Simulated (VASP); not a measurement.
The system is YN.

```xyz
4
Lattice="4.0190 0.0000 0.0000 -2.0095 3.4806 0.0000 0.0000 0.0000 4.9040" Properties=species:S:1:pos:R:3 pbc="T T T"
Y     0.0000    2.3204    3.6780
Y     2.0095    1.1602    1.2260
N     0.0000    2.3204    1.2260
N     2.0095    1.1602    3.6780
```

Base run:

| Quantity | Value |
| --- | --- |
| Program | VASP 6.6.1 |
| Functional | PBE |
| Potentials or basis | VASP PAW PBE potentials, release 64 (Y_sv, N) |
| Cutoff | 600 eV |
| k mesh | 6 × 6 × 4 |
| Occupations | gaussian, width 0.01 eV |
| Spin | no spin polarisation |

Its results: band gap on the k mesh 0.72 eV (least direct gap 0.98 eV); pressure 0.7 GPa.

Problem. The run is repeated on the same cell with these changes: k mesh from 6 × 6 × 4 to 8 × 8 × 1. What comes out?

Solution. Band gap on the k mesh 0.57 eV (least direct gap 0.80 eV); pressure 11.5 GPa.

Caveats: some runs use coarse meshes; semilocal functionals underestimate gaps, and a narrow one can read as zero.

A k mesh can miss the band edges.

Cost: of two timed runs behind this (PBE single point; inputs of 4 atoms), the shorter took 28 s of wall time and the longer 52 s, on one MPI rank of Intel Xeon Platinum 8259CL (Skylake/Cascade Lake). Launch command: `mpirun -np 1 vasp_std > vasp.out`. The hosts were shared, so the times are rough.
